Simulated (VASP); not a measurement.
BaSr3, 4 atoms in the cell. It takes space group Fm-3m (No. 225, cubic). The conventional cell has a = 9.461 Å, b = 9.461 Å, c = 9.461 Å, α = 90.00°, β = 90.00°, γ = 90.00°. Within 5.4 Å of Ba (site symmetry m-3m) lie 14 Sr at 4.10 to 4.73 Å. Within 5.4 Å of Sr (site symmetry -43m) lie 4 Ba at 4.10 Å and 10 Sr at 4.10 to 4.73 Å. Sr (site symmetry m-3m) has 8 Sr at 4.10 Å and 6 Ba at 4.73 Å within 5.4 Å. 

```yaml
Program: VASP 6.6.1
Task: single point
Functional: PBEsol
Potentials_or_basis: VASP PAW PBE potentials, release 64 (Ba_sv, Sr_sv)
Cutoff: 520 eV
k_mesh: 4 × 4 × 4
Occupations: fermi-dirac, width 0.1 eV
Spin: no spin polarisation
Dipole_correction: no
Further_INCAR_settings: ALGO = Normal; EDIFF = 1e-06; NBANDS = 28
```

Potentials or basis: VASP PAW PBE potentials, release 64 (Ba_sv, Sr_sv).

Run with:

```console
$ cat potpaw_PBE.64/Ba_sv/POTCAR potpaw_PBE.64/Sr_sv/POTCAR > POTCAR
$ mpirun -np 1 vasp_std > vasp.out
```

Hardware: 1 thread of Oxide Virtual Turin-like Processor (shared host).

**Question.** Estimate the wall time of this run.

**Answer.** Wall time 33 s on 1 thread of Oxide Virtual Turin-like Processor, on a shared host, peak memory 0.31 GiB. Counts: scf iterations 12, k points 8.
